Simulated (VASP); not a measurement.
# PtSeO in VASP: single point with HSE06

Aim: the single point of PtSeO with HSE06.

All numbers are computed with VASP 6.6.1; they aren't measurements. Logs are shortened: lines on timing, memory, paths and dates and some standing lists are left out, and cuts for length are marked.

### Step 1. The cell of the first run

The cell holds a slab with vacuum, 3 atoms: a = 3.438 Å, b = 3.438 Å, c = 29.296 Å, α = 90.00°, β = 90.00°, γ = 120.00°.

### Step 2. Single point, HSE06, non-collinear spin, zero start, spin-orbit coupling

Contents of POSCAR:

```
PtSeO
1.0
    3.4379100751      0.0000000000      0.0000000000
   -1.7189550376      2.9773174610      0.0000000000
    0.0000000000      0.0000000000     29.2963762120
Pt O Se
1 1 1
Direct
    0.0000000000      0.0000000000      0.3114578267
    0.3333333333      0.6666666667      0.3434677413
    0.6666666667      0.3333333333      0.2666901228
```

Contents of INCAR.step1:

```
SYSTEM = PtSeO
ALGO = Normal
DIPOL = 0.5 0.5 0.307
EDIFF = 1E-5
ENCUT = 520
GGA = PE
GGA_COMPAT = .FALSE.
IDIPOL = 3
ISIF = 2
ISMEAR = 0
KPAR = 4
LASPH = .TRUE.
LCHARG = .FALSE.
LDIPOL = .TRUE.
LMAXMIX = 4
LNONCOLLINEAR = .TRUE.
LORBIT = 11
LORBMOM = .TRUE.
LREAL = .FALSE.
LSORBIT = .TRUE.
LWAVE = .TRUE.
MAGMOM = 0 0 0 0 0 0 0 0 0
NBANDS = 35
NELM = 150
PREC = Accurate
SIGMA = 0.01
```

Contents of INCAR.step2:

```
SYSTEM = PtSeO
ALGO = Normal
DIPOL = 0.5 0.5 0.307
EDIFF = 1E-6
ENCUT = 520
GGA = PE
GGA_COMPAT = .FALSE.
HFSCREEN = 0.2079
IDIPOL = 3
ISIF = 2
ISMEAR = 0
ISTART = 1
KPAR = 4
LASPH = .TRUE.
LCHARG = .FALSE.
LDIPOL = .TRUE.
LHFCALC = .TRUE.
LMAXMIX = 4
LNONCOLLINEAR = .TRUE.
LORBIT = 11
LORBMOM = .TRUE.
LREAL = .FALSE.
LSORBIT = .TRUE.
LWAVE = .FALSE.
MAGMOM = 0 0 0 0 0 0 0 0 0
NBANDS = 35
NELM = 150
PREC = Accurate
PRECFOCK = Normal
SIGMA = 0.01
```

Contents of KPOINTS:

```
k-points
0
G
  6 6 1
  0 0 0
```

Potentials or basis: VASP PAW PBE potentials, release 64 (Pt, O, Se).

The run is started by

```
$ cat potpaw_PBE.64/Pt/POTCAR potpaw_PBE.64/O/POTCAR potpaw_PBE.64/Se/POTCAR > POTCAR
$ cp INCAR.step1 INCAR
$ mpirun -np 4 vasp_ncl > vasp.out
$ cp INCAR.step2 INCAR
$ mpirun -np 4 vasp_ncl > vasp.out
```

OUTCAR:

```text
SYSTEM = PtSeO
   EDIFF = 1E-6
   ENCUT = 520
   GGA = PE
   HFSCREEN = 0.2079
   ISIF = 2
   ISMEAR = 0
   ISTART = 1
   LASPH = .TRUE.
   LHFCALC = .TRUE.
   LNONCOLLINEAR = .TRUE.
   LORBIT = 11
   LREAL = .FALSE.
   LSORBIT = .TRUE.
   NELM = 150
   PREC = Accurate
   PRECFOCK = Normal

 ion  position               nearest neighbor table
   1  0.000  0.000  0.311-   2 2.20   2 2.20   2 2.20   3 2.38   3 2.38   3 2.38
   2  0.333  0.667  0.343-   1 2.20   1 2.20   1 2.20
   3  0.667  0.333  0.267-   1 2.38   1 2.38   1 2.38

  LATTYP: Found a hexagonal cell.
 ALAT       =     3.4379100751
 C/A-ratio  =     8.5215655942

  Lattice vectors:

 A1 = (   3.4379100751,   0.0000000000,   0.0000000000)
 A2 = (  -1.7189550376,   2.9773174610,   0.0000000000)
 A3 = (   0.0000000000,   0.0000000000,  29.2963762120)

Analysis of symmetry for initial positions (statically):
=====================================================================
 Subroutine PRICEL returns:
 Original cell was already a primitive cell.

 Routine SETGRP: Setting up the symmetry group for a
 hexagonal supercell.

 Subroutine GETGRP returns: Found  6 space group operations
 (whereof  6 operations were pure point group operations)
 out of a pool of 24 trial point group operations.

The static configuration has the point symmetry C_3v.

Analysis of symmetry for dynamics (positions and initial velocities):
=====================================================================
 Subroutine PRICEL returns:
 Original cell was already a primitive cell.

 Routine SETGRP: Setting up the symmetry group for a
 hexagonal supercell.

 Subroutine GETGRP returns: Found  6 space group operations
 (whereof  6 operations were pure point group operations)
 out of a pool of 24 trial point group operations.

The dynamic configuration has the point symmetry C_3v.

Analysis of structural, dynamic, and magnetic symmetry:
=====================================================================
 Subroutine PRICEL returns:
 Original cell was already a primitive cell.

 Routine SETGRP: Setting up the symmetry group for a
 hexagonal supercell.

 Subroutine GETGRP returns: Found  6 space group operations
 (whereof  6 operations were pure point group operations)
 out of a pool of 24 trial point group operations.

The overall configuration has the point symmetry C_3v.

 Subroutine INISYM returns: Found  6 space group operations
 (whereof  6 operations are pure point group operations),
 and found     1 'primitive' translations

----------------------------------------------------------------------------------------

                                     Primitive cell

  volume of cell :     299.8704

  direct lattice vectors                    reciprocal lattice vectors
     3.437910075  0.000000000  0.000000000     0.290874391  0.167936408  0.000000000
    -1.718955038  2.977317461  0.000000000     0.000000000  0.335872816  0.000000000
     0.000000000  0.000000000 29.296376212     0.000000000  0.000000000  0.034133914

  length of vectors
     3.437910075  3.437910075 29.296376212     0.335872816  0.335872816  0.034133914

  position of ions in fractional coordinates (direct lattice)
     0.000000000  0.000000000  0.311457827
     0.333333333  0.666666667  0.343467741
     0.666666667  0.333333333  0.266690123

  ion indices of the primitive-cell ions
   primitive index   ion index
                 1           1
                 2           2
                 3           3

----------------------------------------------------------------------------------------

 KPOINTS: k-points

Automatic generation of k-mesh.
 Grid dimensions read from file:
 generate k-points for:    6    6    1

 Generating k-lattice:

  Cartesian coordinates                     Fractional coordinates (reciprocal lattice)
     0.048479065  0.027989401  0.000000000     0.166666667  0.000000000  0.000000000
     0.000000000  0.055978803  0.000000000     0.000000000  0.166666667  0.000000000
     0.000000000  0.000000000  0.034133914     0.000000000  0.000000000  1.000000000

  Length of vectors
     0.055978803  0.055978803  0.034133914

  Shift w.r.t. Gamma in fractional coordinates (k-lattice)
     0.000000000  0.000000000  0.000000000

 Subroutine IBZKPT returns following result:
[... 58 lines left out ...]
   LORBIT       =     11    0 simple, 1 ext, 2 COOP (PROOUT), +10 PAW based schemes
   GGA     = PE    functional components
   LHFCALC =     T    Hartree Fock is set to
   PRECFOCK=normal    Normal, Fast or Accurate (Low or Medium for compatibility)
   ENCUT4O =  -1.0   cutoff for four orbital integrals eV
   NKREDX  =     1    reduce k-point grid by
   NKREDY  =     1    reduce k-point grid by
   NKREDZ  =     1    reduce k-point grid by
   AEXX    =    0.2500 exact exchange contribution
   HFSCREEN=    0.2079 screening length (either q_TF or 0.3 A-1)
   HFSCREENC=   0.2079 screening length for correlation (either q_TF or 0.3 A-1)
   ENCUTFOCK=  -1.0 apply spherical cutoff to Coloumb kernel
   IVDW    =     0    specifies the selected vdW correction
   LEPSILON=     F    determine dielectric tensor
   LRPA    =     F    only Hartree local field effects (RPA)
 Gauss-broadening in eV      SIGMA  =   0.01
  energy-cutoff  :      520.00
  volume of cell :      299.87
 maximum number of plane-waves:     16262
 NGX is ok and might be reduce to    28
  NGX = 20; NGY = 20; NGZ =180

 number of electron      21.9999998 magnetization      -0.0000000      0.0000000     -0.0000000

 number of electron      21.9999998 magnetization      -0.0000000     -0.0000000     -0.0000000

 number of electron      21.9999998 magnetization      -0.0000000      0.0000000      0.0000000

 dipolmoment           0.000000      0.000000      0.155089 electrons x Angstroem

 Free energy of the ion-electron system (eV)
  ---------------------------------------------------
  ext. energy  EPLUGINS =         0.00000000
  ---------------------------------------------------
  free energy    TOTEN  =       -19.44742191 eV

  energy without entropy =      -19.44742191  energy(sigma->0) =      -19.44742191

 E-fermi :  -5.2338     XC(G=0):  -1.8620

 val. band max:       -5.3194309619   @ k =   0.1667   0.1667   0.0000
 cond. band min:      -3.5542866920   @ k =   0.3333   0.3333   0.0000
 fundamental gap:      1.7651442698
 Fermi energy:        -5.2337717278

 k-point     1 :       0.0000    0.0000    0.0000
  band No.  band energies     occupation
      1     -24.2630      1.00000
      2     -24.2630      1.00000
      3     -20.5500      1.00000
      4     -20.5500      1.00000
      5     -12.0431      1.00000
      6     -12.0431      1.00000
[... 359 lines left out ...]
     33       5.3477      0.00000
     34       5.3919      0.00000
 [bands above 34 left out]

------------------------ aborting loop because EDIFF is reached ----------------------------------------

 vacuum level on the upper side and lower side of the slab       (xc-potential included)         1.356        -1.471

  FORCE on cell =-STRESS in cart. coord.  units (eV):
  Direction    XX          YY          ZZ          XY          YZ          ZX
  --------------------------------------------------------------------------------------
  -------------------------------------------------------------------------------------
  Total       -0.9091576     -0.9091576     -0.3808387      0.0000000      0.0000000     -0.0000000
  in kB       -4.8575377     -4.8575377     -2.0347829      0.0000000      0.0000000     -0.0000000
  external PRESSURE =      -3.9166194 kB  Pullay stress =       0.0000000 kB

 VOLUME and BASIS-vectors are now :
 -----------------------------------------------------------------------------
  energy-cutoff  :      520.00
  volume of cell :      299.87
      direct lattice vectors                 reciprocal lattice vectors
     3.437910075  0.000000000  0.000000000     0.290874391  0.167936408  0.000000000
    -1.718955038  2.977317461  0.000000000     0.000000000  0.335872816  0.000000000
     0.000000000  0.000000000 29.296376212     0.000000000  0.000000000  0.034133914

 POSITION                                       TOTAL-FORCE (eV/Angst)
 -----------------------------------------------------------------------------------
      0.00000      0.00000      9.12459        -0.000000     -0.000000      0.503621
     -0.00000      1.98488     10.06236         0.000000      0.000000     -0.446193
      1.71896      0.99244      7.81305         0.000000     -0.000000     -0.057428
 -----------------------------------------------------------------------------------
    total drift:                                0.000000      0.000008      0.000409

  FREE ENERGIE OF THE ION-ELECTRON SYSTEM (eV)
  ---------------------------------------------------
  free  energy   TOTEN  =       -19.4474219068 eV

  energy  without entropy=      -19.4474219068  energy(sigma->0) =      -19.44742191

 vacuum level on the upper side and lower side of the slab         3.229         0.349

 orbital moment (x)

 # of ion     p       d       tot
 ----------------------------------------
  1        -0.000   0.000   0.000
  2        -0.000   0.000  -0.000
  3         0.000   0.000   0.000
 ----------------------------------------
           -0.000   0.000  -0.000

 orbital moment (y)

 # of ion     p       d       tot
 ----------------------------------------
  1         0.000  -0.000  -0.000
  2         0.000   0.000   0.000
  3         0.000  -0.000  -0.000
 ----------------------------------------
            0.000  -0.000   0.000

 orbital moment (z)

 # of ion     p       d       tot
 ----------------------------------------
  1        -0.000   0.000  -0.000
  2         0.000   0.000   0.000
  3        -0.000   0.000   0.000
 ----------------------------------------
           -0.000   0.000   0.000

 Spin-Orbit-Coupling matrix elements

 Ion:    1  E_soc:     -0.8853239
 l=   1
     0.0000000    -0.0295598    -0.0321509
    -0.0295598     0.0000000    -0.0295598
    -0.0321509    -0.0295598     0.0000000
 l=   2
     0.0000000    -0.0269687     0.0000000    -0.0269685    -0.0893395
    -0.0269687     0.0000000    -0.0599304    -0.0343171    -0.0269684
     0.0000000    -0.0599304     0.0000000    -0.0599303     0.0000000
    -0.0269685    -0.0343171    -0.0599303     0.0000000    -0.0269686
    -0.0893395    -0.0269684     0.0000000    -0.0269686     0.0000000
 l=   3
     0.0000000     0.0000000     0.0000000     0.0000000     0.0000000     0.0000000     0.0000000
     0.0000000     0.0000000     0.0000000     0.0000000     0.0000000     0.0000000     0.0000000
     0.0000000     0.0000000     0.0000000     0.0000000     0.0000000     0.0000000     0.0000000
     0.0000000     0.0000000     0.0000000     0.0000000     0.0000000     0.0000000     0.0000000
[... 29 lines left out ...]
 l=   2
     0.0000000     0.0000026     0.0000000     0.0000026    -0.0000094
     0.0000026     0.0000000    -0.0000059    -0.0000012     0.0000026
     0.0000000    -0.0000059     0.0000000    -0.0000059     0.0000000
     0.0000026    -0.0000012    -0.0000059     0.0000000     0.0000026
    -0.0000094     0.0000026     0.0000000     0.0000026     0.0000000
 l=   3
     0.0000000     0.0000000     0.0000000     0.0000000     0.0000000     0.0000000     0.0000000
     0.0000000     0.0000000     0.0000000     0.0000000     0.0000000     0.0000000     0.0000000
     0.0000000     0.0000000     0.0000000     0.0000000     0.0000000     0.0000000     0.0000000
     0.0000000     0.0000000     0.0000000     0.0000000     0.0000000     0.0000000     0.0000000
     0.0000000     0.0000000     0.0000000     0.0000000     0.0000000     0.0000000     0.0000000
     0.0000000     0.0000000     0.0000000     0.0000000     0.0000000     0.0000000     0.0000000
     0.0000000     0.0000000     0.0000000     0.0000000     0.0000000     0.0000000     0.0000000

 total charge

# of ion       s       p       d       tot
------------------------------------------
    1        0.694   0.721   7.915   9.330
    2        1.582   3.289   0.000   4.871
    3        1.487   2.361   0.087   3.935
--------------------------------------------------
tot          3.763   6.371   8.003  18.136

 magnetization (x)

# of ion       s       p       d       tot
------------------------------------------
    1        0.000   0.000  -0.000  -0.000
    2        0.000  -0.000   0.000  -0.000
    3        0.000   0.000   0.000   0.000
--------------------------------------------------
tot          0.000  -0.000  -0.000  -0.000

 magnetization (y)

# of ion       s       p       d       tot
------------------------------------------
    1        0.000   0.000   0.000   0.000
    2        0.000   0.000   0.000   0.000
    3        0.000   0.000   0.000   0.000
--------------------------------------------------
tot          0.000   0.000   0.000   0.000

 magnetization (z)

# of ion       s       p       d       tot
------------------------------------------
    1        0.000   0.000  -0.000  -0.000
    2        0.000  -0.000   0.000  -0.000
    3        0.000   0.000   0.000   0.000
--------------------------------------------------
tot          0.000  -0.000  -0.000  -0.000
```

It took 77 min on 4 MPI ranks of Intel Xeon Platinum 8488C (Sapphire Rapids), shared host; peak memory 1.3 GiB.

Results:

```
Free energy                                           : -19.4474 eV
Largest force                                         : 0.504 eV/Å
Net moment                                            : 0.00 μB per cell
Valence electrons inside the program's atomic spheres : Pt 9.33; O 4.87; Se 3.94
```

Forces in eV/Å, atoms in the order of the input:
```
Pt   0.000  0.000  0.504
O    0.000  0.000 -0.446
Se   0.000  0.000 -0.057
```

Moments on the atoms (μB; x, y, z):
```
Pt  0.00 0.00 0.00
O   0.00 0.00 0.00
Se  0.00 0.00 0.00
```

Caveat: the PAW data sets were made with another functional, which shifts forces and pressure a little.
